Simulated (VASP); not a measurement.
# Al2O3 (Cm) in VASP: a series of runs

The runs below take Al2O3 through single point, with LDA.

Program: VASP 6.6.1. These are calculated values, not measurements. Logs are shortened: lines on timing, memory, paths and dates and some standing lists are left out, and cuts for length are marked.

## 1. The cell of the first run

The structure is monoclinic, space group Cm (No. 8). Conventional cell: a = 5.176 Å, b = 2.988 Å, c = 17.203 Å, α = 90.00°, β = 94.31°, γ = 90.00°. Al (site symmetry m) has 6 O at 1.95 to 1.97 Å within 2.6 Å. Within 2.6 Å of Al (site symmetry m) lie 6 O at 1.95 to 1.97 Å. Al (site symmetry m) has 6 O at 1.95 to 1.97 Å within 2.6 Å. Within 2.4 Å of Al (site symmetry m) lie 5 O at 1.73 to 2.33 Å. Al (site symmetry m) has 5 O at 1.73 to 1.94 Å within 2.3 Å. Within 2.3 Å of Al (site symmetry m) lie 5 O at 1.73 to 1.94 Å. O (site symmetry m) has 3 Al at 1.73 Å within 2.3 Å. O (site symmetry m) has 3 Al at 1.73 Å and 1 O at 1.96 Å within 2.3 Å.

## 2. Single point, LDA (the part above a cut slid along it)

INCAR

```
SYSTEM = Al2O3
ALGO = Normal
EDIFF = 1E-6
ENCUT = 600
GGA = CA
GGA_COMPAT = .False.
ISIF = 2
ISMEAR = 0
LASPH = .True.
LCHARG = .False.
LREAL = .False.
LWAVE = .False.
NBANDS = 49
NELM = 120
PREC = Accurate
SIGMA = 0.05
```

KPOINTS

```
k-points
0
Gamma
  9 9 2
  0 0 0
```

POSCAR

```
Al2O3
1.0
   -1.4941055289     -2.5878666879      0.0000000000
    1.4941055289     -2.5878666879      0.0000000000
    0.0000000000     -3.8818000319     17.1539228144
Al O
6 9
Direct
    0.5817840326      0.5817840326      0.5576212899
   -0.3348826341     -0.3348826341      0.8909546232
    0.4984506993      0.4984506993      0.2242879565
    0.9570561704      0.9570561704      0.0572584395
    0.0403895037      0.0403895037      0.3905917728
    0.1237228371      0.1237228371      0.7239251061
    0.4581538150      0.4581538150      0.7224615800
    0.2914871484      0.2914871484      0.0557949133
    0.3748204817      0.3748204817      0.3891282466
    0.8736315907      0.8736315907      0.1684912124
   -0.0430350759     -0.0430350759      0.5018245457
    0.0402982574      0.0402982574      0.8351578790
    0.2918751563      0.2918751563      0.9441664583
    0.1252084896      0.1252084896      0.2774997916
    0.2085418229      0.2085418229      0.6108331250
```

Potentials or basis: VASP PAW LDA potentials, release 64 (Al, O).

Run with:

```sh
cat potpaw_LDA.64/Al/POTCAR potpaw_LDA.64/O/POTCAR > POTCAR
mpirun -np 1 vasp_std > vasp.out
```

OUTCAR:

```text
SYSTEM = Al2O3
   EDIFF = 1E-6
   ENCUT = 600
   GGA = CA
   ISIF = 2
   ISMEAR = 0
   LASPH = .True.
   LREAL = .False.
   NELM = 120
   PREC = Accurate

 ion  position               nearest neighbor table
   1  0.582  0.582  0.558-  15 1.95  15 1.95  15 1.95  11 1.97  11 1.97  11 1.97   6 3.33   6 3.33
                             6 3.33   5 3.34   5 3.34   5 3.34
   2  0.665  0.665  0.891-  13 1.95  13 1.95  13 1.95  12 1.97  12 1.97  12 1.97   4 3.25   4 3.25
                             6 3.34   6 3.34   6 3.34
   3  0.498  0.498  0.224-  14 1.95  14 1.95  14 1.95  10 1.97  10 1.97  10 1.97   5 3.33   5 3.33
                             5 3.33   4 3.34   4 3.34   4 3.34
   4  0.957  0.957  0.057-   8 1.73   8 1.73   8 1.73  10 1.91  13 2.33   2 3.25   2 3.25   3 3.34
                             3 3.34   3 3.34
   5  0.040  0.040  0.391-   9 1.73   9 1.73   9 1.73  11 1.91  14 1.94   3 3.33   3 3.33   3 3.33
                             1 3.34   1 3.34   1 3.34
   6  0.124  0.124  0.724-   7 1.73   7 1.73   7 1.73  12 1.91  15 1.94   1 3.33   1 3.33   1 3.33
                             2 3.34   2 3.34   2 3.34
   7  0.458  0.458  0.722-   6 1.73   6 1.73   6 1.73
   8  0.291  0.291  0.056-   4 1.73   4 1.73   4 1.73  13 1.96
   9  0.375  0.375  0.389-   5 1.73   5 1.73   5 1.73
  10  0.874  0.874  0.168-   4 1.91   3 1.97   3 1.97   3 1.97
  11  0.957  0.957  0.502-   5 1.91   1 1.97   1 1.97   1 1.97
  12  0.040  0.040  0.835-   6 1.91   2 1.97   2 1.97   2 1.97
  13  0.292  0.292  0.944-   2 1.95   2 1.95   2 1.95   8 1.96   4 2.33
  14  0.125  0.125  0.277-   5 1.94   3 1.95   3 1.95   3 1.95
  15  0.209  0.209  0.611-   6 1.94   1 1.95   1 1.95   1 1.95

  LATTYP: Found a base centered monoclinic cell.
 ALAT       =     5.1757333758
 B/A-ratio  =     0.5773502692
 C/A-ratio  =     3.3237134777
 COS(beta)  =    -0.0752170732

  Lattice vectors:

 A1 = (  -1.4941055289,  -2.5878666879,   0.0000000000)
 A2 = (   1.4941055289,  -2.5878666879,   0.0000000000)
 A3 = (   0.0000000000,   1.2939333439,  17.1539228144)

Analysis of symmetry for initial positions (statically):
=====================================================================
 Subroutine PRICEL returns:
 Original cell was already a primitive cell.

 Routine SETGRP: Setting up the symmetry group for a
 base centered monoclinic supercell.

 Subroutine GETGRP returns: Found  2 space group operations
 (whereof  2 operations were pure point group operations)
 out of a pool of  4 trial point group operations.

The static configuration has the point symmetry C_1h.

Analysis of symmetry for dynamics (positions and initial velocities):
=====================================================================
 Subroutine PRICEL returns:
 Original cell was already a primitive cell.

 Routine SETGRP: Setting up the symmetry group for a
 base centered monoclinic supercell.

 Subroutine GETGRP returns: Found  2 space group operations
 (whereof  2 operations were pure point group operations)
 out of a pool of  4 trial point group operations.

The dynamic configuration has the point symmetry C_1h.

 Subroutine INISYM returns: Found  2 space group operations
 (whereof  2 operations are pure point group operations),
 and found     1 'primitive' translations

----------------------------------------------------------------------------------------

                                     Primitive cell

  volume of cell :     132.6529

  direct lattice vectors                    reciprocal lattice vectors
    -1.494105529 -2.587866688  0.000000000    -0.334648383 -0.193209334 -0.043721778
     1.494105529 -2.587866688  0.000000000     0.334648383 -0.193209334 -0.043721778
     0.000000000 -3.881800032 17.153922814     0.000000000  0.000000000  0.058295704

  length of vectors
     2.988211058  2.988211058 17.587650196     0.388884277  0.388884277  0.058295704

  position of ions in fractional coordinates (direct lattice)
     0.581784033  0.581784033  0.557621290
     0.665117366  0.665117366  0.890954623
     0.498450699  0.498450699  0.224287956
     0.957056170  0.957056170  0.057258440
     0.040389504  0.040389504  0.390591773
     0.123722837  0.123722837  0.723925106
     0.458153815  0.458153815  0.722461580
     0.291487148  0.291487148  0.055794913
[... 40 lines left out ...]

  Length of vectors
     0.043209364  0.043209364  0.029147852

  Shift w.r.t. Gamma in fractional coordinates (k-lattice)
     0.000000000  0.000000000  0.000000000

 Subroutine IBZKPT returns following result:
 ===========================================

 Found     50 irreducible k-points:

 Following reciprocal coordinates:
            Coordinates               Weight
  0.000000  0.000000  0.000000      1.000000
  0.111111  0.000000 -0.000000      4.000000
  0.222222  0.000000 -0.000000      4.000000
  0.333333 -0.000000 -0.000000      4.000000
  0.444444  0.000000 -0.000000      4.000000
  0.111111  0.111111 -0.000000      2.000000
[... 16 lines left out ...]
 -0.333333  0.333333  0.000000      2.000000
  0.444444  0.444444 -0.000000      2.000000
 [... further k-points ...]
   k-points           NKPTS =     50   k-points in BZ     NKDIM =     50   number of bands    NBANDS=     49
   number of dos      NEDOS =    301   number of ions     NIONS =     15
   total plane-waves  NPLWV =  82944
   dimension x,y,z NGX =    24 NGY =   24 NGZ =  144
   dimension x,y,z NGXF=    48 NGYF=   48 NGZF=  288
   ions per type =               6   9
   NGX,Y,Z   is equivalent  to a cutoff of  13.35, 13.35, 13.61 a.u.
   NGXF,Y,Z  is equivalent  to a cutoff of  26.70, 26.70, 27.22 a.u.
 SYSTEM =  Al2O3
   PREC   = accura    normal or accurate (medium, high low for compatibility)
   ISTART =      0    job   : 0-new  1-cont  2-samecut
   ICHARG =      2    charge: 1-file 2-atom 10-const
   ISPIN  =      1    spin polarized calculation?
   LNONCOLLINEAR =      F non collinear calculations
   LSORBIT =      F    spin-orbit coupling
   LASPH  =      T    aspherical Exc in radial PAW
   ENCUT  =  600.0 eV  44.10 Ry    6.64 a.u.   5.97  5.97 35.13*2*pi/ulx,y,z
   NELM   =    120;   NELMIN=  2; NELMDL= -5     # of ELM steps
   EDIFF  = 0.1E-05   stopping-criterion for ELM
   LREAL  =      F    real-space projection
   EDIFFG = 0.1E-04   stopping-criterion for IOM
   NSW    =      0    number of steps for IOM
   IBRION =     -1    ionic relax: 0-MD 1-quasi-New 2-CG
   NFREE  =      0    steps in history (QN), initial steepest desc. (CG)
   ISIF   =      2    stress and relaxation
   ISYM   =      2    0-nonsym 1-usesym 2-fastsym
   POTIM  = 0.5000    time-step for ionic-motion
   TEBEG  =    0.0;   TEEND  =   0.0 temperature during run
   PSTRESS=    0.0 pullay stress
   NELECT =      72.0000    total number of electrons
   NUPDOWN=      -1.0000    fix difference up-down
   EMIN   =  10.00;   EMAX   =-10.00  energy-range for DOS
   EFERMI =   0.00;   METHOD = LEGACY
   ISMEAR =     0;   SIGMA  =   0.05  broadening in eV -4-tet -1-fermi 0-gaus
   EFERMI_NEDOS =   21; number of points for ismear=-14 and -15
   IALGO  =     38    algorithm
   IMIX   =      4    mixing-type and parameters
     AMIX     =   0.40;   BMIX     =  1.00
     AMIX_MAG =   1.60;   BMIX_MAG =  1.00
  volume/ion in A,a.u.               =       8.84        59.68
  Fermi-wavevector in a.u.,A,eV,Ry     =   1.335406  2.523552 24.263409  1.783310
  Thomas-Fermi vector in A             =   2.464113
   LORBIT       =      0    0 simple, 1 ext, 2 COOP (PROOUT), +10 PAW based schemes
   GGA     = CA    functional components
   LHFCALC =     F    Hartree Fock is set to
   AEXX    =    0.0000 exact exchange contribution
   IVDW    =     0    specifies the selected vdW correction
   LEPSILON=     F    determine dielectric tensor
   LRPA    =     F    only Hartree local field effects (RPA)
 non-spin polarized calculation
 Gauss-broadening in eV      SIGMA  =   0.05
  energy-cutoff  :      600.00
  volume of cell :      132.65
 maximum number of plane-waves:      4480
   NGX = 11   NGY = 11   NGZ = 71

 number of electron      72.0000006 magnetization

 Free energy of the ion-electron system (eV)
  ---------------------------------------------------
  ext. energy  EPLUGINS =         0.00000000
  ---------------------------------------------------
  free energy    TOTEN  =      -120.35172223 eV

  energy without entropy =     -120.35172223  energy(sigma->0) =     -120.35172223

 E-fermi :   7.5728     XC(G=0): -11.9275

 val. band max:        7.2733689848   @ k =  -0.1111   0.1111   0.5000
 cond. band min:       9.4909151244   @ k =   0.0000   0.0000   0.0000
 fundamental gap:      2.2175461395
 Fermi energy:         7.5728070862

 k-point     1 :       0.0000    0.0000    0.0000
  band No.  band energies     occupation
      1     -13.8851      2.00000
      2     -13.3606      2.00000
      3     -13.0374      2.00000
      4     -12.2771      2.00000
      5     -11.9606      2.00000
      6     -11.4442      2.00000
[... 1213 lines left out ...]
     47      17.8404      0.00000
     48      18.0701      0.00000

 [... further k-points ...]

 [bands above 48 left out]

------------------------ aborting loop because EDIFF is reached ----------------------------------------

  FORCE on cell =-STRESS in cart. coord.  units (eV):
  Direction    XX          YY          ZZ          XY          YZ          ZX
  --------------------------------------------------------------------------------------
  -------------------------------------------------------------------------------------
  Total       -2.3027530     -1.6567165     12.0524617      0.0000000     -5.0710006      0.0000000
  in kB      -27.8125825    -20.0097731    145.5692755      0.0000000    -61.2473957      0.0000000
  external PRESSURE =      32.5823066 kB  Pullay stress =       0.0000000 kB

 VOLUME and BASIS-vectors are now :
 -----------------------------------------------------------------------------
  energy-cutoff  :      600.00
  volume of cell :      132.65
      direct lattice vectors                 reciprocal lattice vectors
    -1.494105529 -2.587866688  0.000000000    -0.334648383 -0.193209334 -0.043721778
     1.494105529 -2.587866688  0.000000000     0.334648383 -0.193209334 -0.043721778
     0.000000000 -3.881800032 17.153922814     0.000000000  0.000000000  0.058295704

 POSITION                                       TOTAL-FORCE (eV/Angst)
 -----------------------------------------------------------------------------------
      0.00000     -5.17573      9.56539         0.000000      0.000011      0.139856
      0.00000     -6.90098     15.28337         0.000000     -0.104759     -1.060631
      0.00000     -3.45049      3.84742         0.000000      0.008048      0.126977
      0.00000     -5.17573      0.98221         0.000000     -0.428054      1.412444
      0.00000     -1.72524      6.70018         0.000000      0.000081      0.169700
      0.00000     -3.45049     12.41816         0.000000      0.004460      0.169948
      0.00000     -5.17573     12.39305         0.000000     -0.002909     -0.091689
      0.00000     -1.72524      0.95710         0.000000     -2.106204      4.397447
      0.00000     -3.45049      6.67508         0.000000      0.000040     -0.093492
      0.00000     -5.17573      2.89029         0.000000     -0.040166     -0.110615
      0.00000     -6.90098      8.60826         0.000000      0.000036     -0.110373
      0.00000     -3.45049     14.32623         0.000000      0.105030     -0.059834
      0.00000     -5.17573     16.19616         0.000000      2.562957     -4.678922
      0.00000     -1.72524      4.76021         0.000000      0.001862     -0.105058
      0.00000     -3.45049     10.47818         0.000000     -0.000433     -0.105762
 -----------------------------------------------------------------------------------
    total drift:                               -0.000000      0.001299     -0.000416

  FREE ENERGIE OF THE ION-ELECTRON SYSTEM (eV)
  ---------------------------------------------------
  free  energy   TOTEN  =      -120.3517222315 eV

  energy  without entropy=     -120.3517222315  energy(sigma->0) =     -120.35172223
```

Wall time 6.1 min (1 thread of Oxide Virtual Turin-like, shared host); peak memory 0.36 GiB.

Results:

| Item | Value |
| --- | --- |
| Free energy | -120.3517 eV |
| Pressure | 3.3 GPa |
| Largest force | 5.335 eV/Å |
| Band gap on the k mesh | 2.22 eV (least direct gap 2.27 eV) |

Forces on the atoms (eV/Å):
```
Al   0.000  0.000  0.140
Al   0.000 -0.105 -1.061
Al   0.000  0.008  0.127
Al   0.000 -0.428  1.412
Al   0.000  0.000  0.170
Al   0.000  0.004  0.170
O    0.000 -0.003 -0.092
O    0.000 -2.106  4.397
O    0.000  0.000 -0.093
O    0.000 -0.040 -0.111
O    0.000  0.000 -0.110
O    0.000  0.105 -0.060
O    0.000  2.563 -4.679
O    0.000  0.002 -0.105
O    0.000  0.000 -0.106
```

Levels at points of the mesh, in eV from the valence-band top:
| k point | band 34 | band 35 | band 36 | band 37 | band 38 | band 39 |
| --- | --- | --- | --- | --- | --- | --- |
| (0.00, 0.00, 0.00) | -1.74 | -1.44 | -0.05 | 2.22 | 3.83 | 4.41 |
| (0.00, 0.00, 0.50) | -1.74 | -1.24 | -0.11 | 2.25 | 3.72 | 4.65 |

Caveat: the cell differs from its parent crystal (the part above a cut slid along it); the stress differs along the axes, from -3 to 15 GPa; forces of over 1 eV/Å act on the atoms, so gaps and moduli don't describe the material at rest.

## 3. Single point, LDA (the part above a cut slid along it)

INCAR

```
SYSTEM = Al2O3
ALGO = Normal
EDIFF = 1E-6
ENCUT = 600
GGA_COMPAT = .FALSE.
ISIF = 2
ISMEAR = 0
LASPH = .TRUE.
LCHARG = .TRUE.
LELF = .TRUE.
LREAL = .FALSE.
LVHAR = .TRUE.
LWAVE = .FALSE.
NBANDS = 49
NELM = 120
PREC = Accurate
SIGMA = 0.05
```

KPOINTS

```
k-points
0
G
  9 9 2
  0 0 0
```

POSCAR

```
Al2O3
1.0
   -1.4941055289     -2.5878666879      0.0000000000
    1.4941055289     -2.5878666879      0.0000000000
    0.0000000000     -4.7445947856     17.1539228144
Al O
6 9
Direct
    0.4888285636      0.4888285636      0.5576212899
   -0.4834047698     -0.4834047698      0.8909546232
    0.4610618969      0.4610618969      0.2242879565
    0.9475111885      0.9475111885      0.0572584395
   -0.0247221448     -0.0247221448      0.3905917728
    0.0030445219      0.0030445219      0.7239251061
    0.3377194696      0.3377194696      0.7224615800
    0.2821861363      0.2821861363      0.0557949133
    0.3099528030      0.3099528030      0.3891282466
    0.8455441056      0.8455441056      0.1684912124
   -0.1266892277     -0.1266892277      0.5018245457
   -0.0989225610     -0.0989225610      0.8351578790
    0.1344826077      0.1344826077      0.9441664583
    0.0789492743      0.0789492743      0.2774997916
    0.1067159410      0.1067159410      0.6108331250
```

Potentials or basis: VASP PAW LDA potentials, release 64 (Al, O).

Run with:

```sh
cat potpaw_LDA.64/Al/POTCAR potpaw_LDA.64/O/POTCAR > POTCAR
mpirun -np 1 vasp_std > vasp.out
```

It took 4.6 min on 1 thread of Oxide Virtual Turin-like, shared host; peak memory 0.36 GiB.

The run converged. Its results:

| Property | Result |
| --- | --- |
| Free energy | -122.6023 eV |
| Pressure | 0.8 GPa |
| Largest force | 1.465 eV/Å |
| Band gap on the k mesh | 4.20 eV |

Forces on the atoms (eV/Å):
```
Al   0.000  0.000  0.018
Al   0.000  0.028 -0.179
Al   0.000  0.004  0.016
Al   0.000 -0.475  0.073
Al   0.000  0.000  0.020
Al   0.000  0.004  0.019
O    0.000 -0.001 -0.015
O    0.000 -1.078  0.424
O    0.000  0.000 -0.015
O    0.000 -0.010 -0.014
O    0.000  0.000 -0.014
O    0.000  0.093 -0.009
O    0.000  1.432 -0.306
O    0.000  0.002 -0.008
O    0.000  0.000 -0.008
```

Stress tensor (GPa, compression positive):
```
-0.86  0.00  0.00
 0.00  1.71 -3.87
 0.00 -3.87  1.49
```

Levels at points of the mesh, in eV from the valence-band top:
```csv
k point,band 33,band 34,band 35,band 36,band 37,band 38,band 39,band 40
"(0.00, 0.00, 0.00)",-1.18,-1.14,-0.89,0.00,4.20,5.08,5.20,6.74
"(0.00, 0.00, 0.50)",-1.18,-1.15,-0.40,-0.22,4.43,4.56,5.65,6.36
```

Caveat: the cell differs from its parent crystal (the part above a cut slid along it); forces of over 1 eV/Å act on the atoms, so gaps and moduli don't describe the material at rest.
